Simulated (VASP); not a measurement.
A run of VASP 6.6.1 is set up as follows.

File INCAR:

```
SYSTEM = WC
PREC     = Accurate       ! precision mode
ENCUT    = 1000           ! plane-wave cutoff, eV
EDIFF    = 1E-8           ! SCF threshold, eV
ISMEAR   = -1             ! smearing method
SIGMA    = 0.05           ! smearing width, eV
LREAL    = .FALSE.        ! projectors in reciprocal space
LASPH    = .TRUE.         ! aspherical terms in the spheres
NELM     = 120            ! most SCF steps
ALGO     = Normal         ! electronic algorithm
ISIF     = 2              ! what is computed and relaxed
LWAVE    = .FALSE.        ! write WAVECAR
LCHARG   = .FALSE.        ! write CHGCAR
GGA      = PE             ! functional
IVDW     = 13             ! dispersion correction
LEFG     = .TRUE.       
NBANDS   = 16             ! bands
GGA_COMPAT= .FALSE.
```

KPOINTS

```
Automatic mesh
0
G
  13 13 12
  0 0 0
```

POSCAR

```
WC
1.0
    2.9005014360      0.0000000000      0.0000000000
   -1.4502507180      2.5119079273      0.0000000000
    0.0000000000      0.0000000000      2.8290000000
W C
1 1
Direct
    0.0000000000      0.0000000000      0.0000000000
    0.6858934177      0.3474082919      0.5000000000
```

Potentials or basis: VASP PAW PBE potentials, release 64 (W_sv, C_h).

Command:

```sh
$ cat potpaw_PBE.64/W_sv/POTCAR potpaw_PBE.64/C_h/POTCAR > POTCAR
$ mpirun -np 1 vasp_std > vasp.out
```

Task: What does it give for the dispersion energy per atom?

Result: -0.491 eV.

Task: Estimate the largest force.

Result: 0.785 eV/Å.

Task: What does it give for the band gap on the k mesh?

Result: Zero (bands 9 and 10 overlap by 1.30 eV).

Task: Estimate the pressure.

Result: 2.9 GPa.

Electric field gradients, principal values (V/Å²):
```
atom   least   middle  greatest (by size)
 1 W  19.086  123.856            -142.942
 2 C  -0.020   -1.659               1.679
```

Caveat: without QUAD_EFG the Cq values of the log hold for a quadrupole moment of 1 mb, not for the nuclei; spin-orbit coupling is left out, which moves the levels of the heavy elements.

Timing: the VASP run behind this (2 atoms in its input) took 5.4 min on one MPI rank of Intel Xeon Platinum 8488C (Sapphire Rapids). The host was shared with other jobs.
